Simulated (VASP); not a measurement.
# Ni in VASP: notebook, part 2 of 2

VASP 6.6.1.

**3. Relaxation of cell and atoms, PBE, collinear spin, ferromagnetic start**

This run uses another cell than the first one, of 11.12 Å³/atom.

File INCAR:

```
PREC = Accurate
ENCUT = 600
EDIFF = 1E-6
ISMEAR = -1
SIGMA = 0.05
LREAL = F
LASPH = T
NELM = 150
ALGO = Normal
ISIF = 3
LWAVE = F
LCHARG = F
ISPIN = 2
MAGMOM = 1.5
LORBIT = 11
LMAXMIX = 4
GGA = PE
IBRION = 2
NSW = 100
EDIFFG = -0.005
```

File KPOINTS:

```
Automatic mesh
0
Gamma
  16 16 16
```

File POSCAR:

```
Ni
1.0
    2.2322827293      0.0000000000      0.0000000000
    0.0000000000      2.2322827293      0.0000000000
    0.0000000000      0.0000000000      2.2322827293
Ni
1
Direct
    0.0000000000      0.0000000000      0.0000000000
```

Potentials or basis: VASP PAW PBE potentials, release 64 (Ni).

Started as:

```bash
$ cat potpaw_PBE.64/Ni/POTCAR > POTCAR
$ mpirun -np 1 vasp_std > vasp.out
```

OUTCAR:

```text
PREC = Accurate
   ENCUT = 600
   EDIFF = 1E-6
   ISMEAR = -1
   LREAL = F
   LASPH = T
   NELM = 150
   ISIF = 3
   ISPIN = 2
   LORBIT = 11
   GGA = PE
   IBRION = 2
   NSW = 100
   EDIFFG = -0.005

 ion  position               nearest neighbor table
   1  0.000  0.000  0.000-

  LATTYP: Found a simple cubic cell.
 ALAT       =     2.2322827293

  Lattice vectors:

 A1 = (   2.2322827293,   0.0000000000,   0.0000000000)
 A2 = (   0.0000000000,   2.2322827293,   0.0000000000)
 A3 = (   0.0000000000,   0.0000000000,   2.2322827293)

Analysis of symmetry for initial positions (statically):
=====================================================================
 Subroutine PRICEL returns:
 Original cell was already a primitive cell.

 Routine SETGRP: Setting up the symmetry group for a
 simple cubic supercell.

 Subroutine GETGRP returns: Found 48 space group operations
 (whereof 48 operations were pure point group operations)
 out of a pool of 48 trial point group operations.
[... 377 lines left out ...]
      2       4.3178      1.00000
      3       4.3178      1.00000
      4       7.7383      0.00399
      5       7.7383      0.00399
      6       7.7383      0.00399
      7      26.9442      0.00000
      8      26.9442      0.00000
      9      26.9442      0.00000
     10      30.7582      0.00000
[... 287 lines left out ...]
 k-point    24 :       0.5000    0.1250    0.0000
  band No.  band energies     occupation
      1       4.1630      1.00000
      2       4.9878      1.00000
      3       5.3707      1.00000
      4       6.7016      1.00000
      5       7.6853      0.01142
      6       7.9892      0.00003
      7      11.4694      0.00000
      8      28.8603      0.00000
      9      30.3251      0.00000
     10      33.4400      0.00000

 [... further k-points ...]

 spin component 2

 k-point     1 :       0.0000    0.0000    0.0000
  band No.  band energies     occupation
      1      -0.5240      1.00000
      2       3.8813      1.00000
      3       3.8813      1.00000
      4       7.0856      0.99947
      5       7.0856      0.99947
      6       7.0856      0.99947
      7      26.8705      0.00000
      8      26.8705      0.00000
      9      26.8705      0.00000
     10      30.6696      0.00000
[... 327 lines left out ...]
  FREE ENERGIE OF THE ION-ELECTRON SYSTEM (eV)
  ---------------------------------------------------
  free  energy   TOTEN  =        -4.7828172559 eV

  energy  without entropy=       -4.7672103916  energy(sigma->0) =       -4.77501382

 reached required accuracy - stopping structural energy minimisation

 total charge

# of ion       s       p       d       tot
------------------------------------------
    1        0.509   0.386   8.354   9.249

 magnetization (x)

# of ion       s       p       d       tot
------------------------------------------
    1        0.000   0.002  -0.545  -0.543
```

OSZICAR:

```text
N       E                     dE             d eps       ncg     rms          rms(c)
DAV:   1     0.308180446377E+02    0.30818E+02   -0.53266E+03  6730   0.145E+03
DAV:   2    -0.459678904629E+01   -0.35415E+02   -0.33872E+02  6680   0.182E+02
DAV:   3    -0.536296335709E+01   -0.76617E+00   -0.76269E+00  7474   0.330E+01
DAV:   4    -0.537025156032E+01   -0.72882E-02   -0.72862E-02  7572   0.287E+00
[... 71 lines left out ...]
  11 F= -.47828170E+01 E0= -.47750138E+01  d E =-.222552E-06  mag=    -0.5385
       N       E                     dE             d eps       ncg     rms          rms(c)
DAV:   1    -0.478281731488E+01   -0.28497E-06   -0.11409E-06  3300   0.171E-02    0.213E-03
DAV:   2    -0.478281725595E+01    0.58930E-07   -0.89304E-07  3300   0.137E-02
  12 F= -.47828173E+01 E0= -.47750138E+01  d E =-.469258E-06  mag=    -0.5385
```

Wall time 88 s (1 thread of Intel Xeon Platinum 8488C (Sapphire Rapids), shared host); peak memory 0.16 GiB.

What came out:

```
Free energy                                           : -4.7828 eV
Relaxed volume                                        : 12.60 Å³/atom
Relaxed cell                                          : a = 2.327 Å, b = 2.327 Å, c = 2.327 Å, α = 90.00°, β = 90.00°, γ = 90.00°
Space group after relaxing (to 0.1 Å)                 : Pm-3m (No. 221)
Energy gained by relaxing                             : 99.5 meV/atom
Ionic steps                                           : 12
Pressure after relaxing                               : 0.0 GPa
Net moment                                            : -0.54 μB per cell
Site moments                                          : Ni -0.54 μB
Valence electrons inside the program's atomic spheres : Ni 9.25
```

The path:
```tsv
step	energy change (eV)	largest force (eV/Å)	pressure (GPa)	volume (Å³)
1	0.0000	0.0000	24.09	11.12
2	-0.0443	0.0000	-10.91	14.04
3	-0.0995	0.0000	-0.13	12.63
4	-0.0995	0.0000	0.25	12.60
5	-0.0995	0.0000	-0.09	12.60
6	-0.0995	0.0000	0.24	12.60
7	-0.0995	0.0000	0.19	12.60
8	-0.0995	0.0000	0.18	12.60
9	-0.0995	0.0000	0.17	12.60
10	-0.0995	0.0000	0.15	12.60
11	-0.0995	0.0000	0.11	12.60
12	-0.0995	0.0000	0.03	12.60
```

Final structure:
```
Ni
1.0
     2.32710    0.00000    0.00000
     0.00000    2.32710    0.00000
     0.00000    0.00000    2.32710
Ni
1
Direct
  0.00000 0.00000 0.00000
```

Levels at points of the mesh, in eV from the Fermi level:
Spin up:
```
           k point  band 1  band 2  band 3  band 4  band 5  band 6  band 7  band 8  band 9  band 10
(0.00, 0.00, 0.00)   -7.96   -3.14   -3.14    0.28    0.28    0.28   19.48   19.48   19.48    23.30
(0.50, 0.00, 0.00)   -3.66   -2.70   -1.04   -0.79   -0.79    0.37    3.95   24.42   26.64    26.85
(0.50, 0.50, 0.00)   -3.75   -2.38   -0.57   -0.57    0.94    5.22    5.22   11.42   11.45    31.14
(0.50, 0.50, 0.50)   -2.76   -2.76   -2.76    1.00    1.00   11.83   11.83   11.83   13.77    17.15
```
Spin down:
```tsv
k point	band 3	band 4	band 5	band 6	band 7	band 8
(0.00, 0.00, 0.00)	-3.58	-0.38	-0.38	-0.38	19.41	19.41
(0.50, 0.00, 0.00)	-1.40	-1.40	-1.03	-0.29	3.58	24.49
(0.50, 0.50, 0.00)	-1.19	-1.19	0.38	5.19	5.19	11.21
(0.50, 0.50, 0.50)	-3.26	0.43	0.43	11.74	11.74	11.74
```

**4. Single point, PBE, collinear spin, ferromagnetic start (equal xy, yz and zx shear strains of +3 %)**

File INCAR:

```
SYSTEM = Ni
ALGO = Normal ; EDIFF = 1E-7
ENCUT = 520 ; GGA = PE
ISIF = 2 ; ISMEAR = -1
ISPIN = 2 ; LASPH = .True.
LCHARG = .False. ; LMAXMIX = 4
LORBIT = 11 ; LREAL = .False.
LWAVE = .False. ; MAGMOM = 1.5
NBANDS = 15 ; NELM = 150
PREC = Accurate ; SIGMA = 0.05
```

File KPOINTS:

```
k-points
0
Gamma
  16 16 16
  0 0 0
```

File POSCAR:

```
Ni
1.0
    2.3292659684      0.0349389895      0.0349389895
    0.0349389895      2.3292659684      0.0349389895
    0.0349389895      0.0349389895      2.3292659684
Ni
1
Direct
    0.0000000000      0.0000000000      0.0000000000
```

Started as:

```bash
$ cat potpaw_PBE.64/Ni/POTCAR > POTCAR
$ mpirun -np 1 vasp_std > vasp.out
```

It took 89 s on 1 thread of Intel Xeon Platinum 8488C (Sapphire Rapids), shared host; peak memory 0.21 GiB.

It converged, with:

```yaml
Free_energy: -4.7871 eV
Pressure: -0.2 GPa
Net_moment: 0.55 μB per cell
Site_moments: Ni +0.55 μB
Valence_electrons_inside_the_program's_atomic_spheres: Ni 9.24
```

Stress tensor (GPa, compression positive):
```
-0.21  0.93  0.93
 0.93 -0.21  0.93
 0.93  0.93 -0.21
```

Levels at points of the mesh, in eV from the Fermi level:
Spin up:
| k point | band 2 | band 3 | band 4 | band 5 | band 6 | band 7 | band 8 | band 9 |
| --- | --- | --- | --- | --- | --- | --- | --- | --- |
| (0.00, 0.00, 0.00) | -3.56 | -3.56 | -0.39 | -0.39 | -0.38 | 19.31 | 19.45 | 19.45 |
| (0.50, 0.00, 0.00) | -3.15 | -1.40 | -1.38 | -1.02 | -0.30 | 3.58 | 24.31 | 25.76 |
| (0.50, 0.50, 0.00) | -2.82 | -1.21 | -1.16 | 0.37 | 4.79 | 5.60 | 10.79 | 11.65 |
| (0.50, 0.50, 0.50) | -3.18 | -3.18 | 0.42 | 0.42 | 10.73 | 12.18 | 12.18 | 14.02 |
Spin down:
| k point | band 2 | band 3 | band 4 | band 5 | band 6 | band 7 | band 8 | band 9 |
| --- | --- | --- | --- | --- | --- | --- | --- | --- |
| (0.00, 0.00, 0.00) | -3.12 | -3.12 | 0.27 | 0.27 | 0.29 | 19.37 | 19.54 | 19.54 |
| (0.50, 0.00, 0.00) | -2.68 | -1.03 | -0.79 | -0.76 | 0.36 | 3.94 | 24.26 | 25.81 |
| (0.50, 0.50, 0.00) | -2.38 | -0.58 | -0.54 | 0.94 | 4.82 | 5.64 | 11.01 | 11.86 |
| (0.50, 0.50, 0.50) | -2.67 | -2.67 | 0.99 | 0.99 | 10.81 | 12.27 | 12.27 | 13.93 |

Caveat: the cell differs from its parent crystal (equal xy, yz and zx shear strains of +3 %).

**5. Summary**

| task | cell | cutoff (eV) | gap on the mesh (eV) | pressure (GPa) | moment (μB) |
| --- | --- | --- | --- | --- | --- |
| single point | a = 2.329 Å, 1 atom | 520 | none | -0.2 | 0.54 |
| relaxation of cell and atoms | relaxed from a = 2.232 Å, 1 atom | 600 | none | 0.0 | 0.54 |
| single point | a = 2.330 Å, angles 88.3°, 1 atom | 520 | none | -0.2 | 0.55 |

Alike in all rows: level PBE; potentials or basis VASP PAW PBE potentials, release 64 (Ni); spin collinear, ferromagnetic start; k mesh 16 × 16 × 16; smearing fermi-dirac 0.05 eV.

Absolute energies hang on the potentials; compare differences alone.
